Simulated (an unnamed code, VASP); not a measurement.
## Two plane-wave programs on Te2Mo

INCAR

```
PREC = Accurate ; ENCUT = 500
EDIFF = 1E-6 ; ISMEAR = 0
SIGMA = 0.1 ; LREAL = F
LASPH = T ; NELM = 120
ALGO = Normal ; ISIF = 2
LWAVE = F ; LCHARG = T
GGA = PE ; IVDW = 12
LELF = T ; LVHAR = T
NBANDS = 35 ; GGA_COMPAT = F
```

The input KPOINTS:

```
Automatic mesh
0
Gamma
  6 6 2
```

File POSCAR:

```
Te2Mo
1.0
    3.4563090681      0.0000000000      0.0000000000
   -1.7281545341      2.9932514563      0.0000000000
    0.0000000000      0.0000000000     13.5725309025
Te Mo
4 2
Direct
    0.3333333333      0.6666666667      0.3828211406
    0.6666666667      0.3333333333      0.6171788594
    0.6666666667      0.3333333333      0.8828211406
    0.3333333333      0.6666666667      0.1171788594
    0.3333333333      0.6666666667      0.7500000000
    0.6666666667      0.3333333333      0.2500000000
```

Input for the unnamed code:

```yaml
crystal:
  lattice:
    - [3.4563090681, 0.0, 0.0]
    - [-1.7281545341, 2.9932514563, 0.0]
    - [0.0, 0.0, 13.5725309025]
  atoms:
    - { symbol: Te, position: [0.3333333333, 0.6666666667, 0.3828211406] }
    - { symbol: Te, position: [0.6666666667, 0.3333333333, 0.6171788594] }
    - { symbol: Te, position: [0.6666666667, 0.3333333333, 0.8828211406] }
    - { symbol: Te, position: [0.3333333333, 0.6666666667, 0.1171788594] }
    - { symbol: Mo, position: [0.3333333333, 0.6666666667, 0.75] }
    - { symbol: Mo, position: [0.6666666667, 0.3333333333, 0.25] }
basis:
  ecutwfc: 420
kpoints:
  mp_grid: { grid: [6, 6, 2] }
hamiltonian:
  xc: pbe
  dispersion: d3bj
scf:
  occupations: { method: gaussian, width: 0.1 }
output:
  forces: true
  stress: true
  eigenvalues: true
```

Alike in both runs: task single point; functional PBE; dispersion D3(BJ); k mesh 6 × 6 × 2; occupations gaussian, width 0.1 eV; no spin polarisation.

```csv
,VASP,unnamed code
version,VASP 6.6.1,unnamed code
potentials or method,"VASP PAW PBE potentials, release 64 (Te, Mo_sv), cutoff 500 eV","scalar-relativistic, plane waves, PAW"
valence electrons in the cell,52,92
```

|  | VASP | unnamed code | unnamed code less VASP |
| --- | --- | --- | --- |
| gap on the k mesh at the Fermi level (eV) | 0.71 | 0.71 | +0.004 |
| least direct gap on the mesh (eV) | 1.01 | 1.01 | -0.007 |
| pressure (GPa) | 3.5 | 3.5 | -0.02 |
| traceless stress, the component that is largest in VASP (GPa) | 0.36 | 0.30 | -0.060 |
| rms of the force components (eV/Å) | 0.196 | 0.188 | -0.0081 |

Atom by atom the forces differ by 0.008 eV/Å (rms over components). VASP's potentials hold 52 valence electrons a cell and the unnamed code's 92, so a difference there can come from the potentials and not from the codes.

Spin-orbit coupling is off throughout.

Time and hardware:

- unnamed code: 2.5 s of wall time on 1 thread of an Intel Xeon 6975P-C (Granite Rapids), started by `dft run input.yaml --threads 1 --pin off --max-ram 2560MiB --backend cpu --events-out ev --progress --plain --runs-dir out`.

Each run was timed once on a host shared with other jobs, which can slow it. A run may also have computed things that aren't shown. The unnamed code was a development build. These times show the scale of the cost.
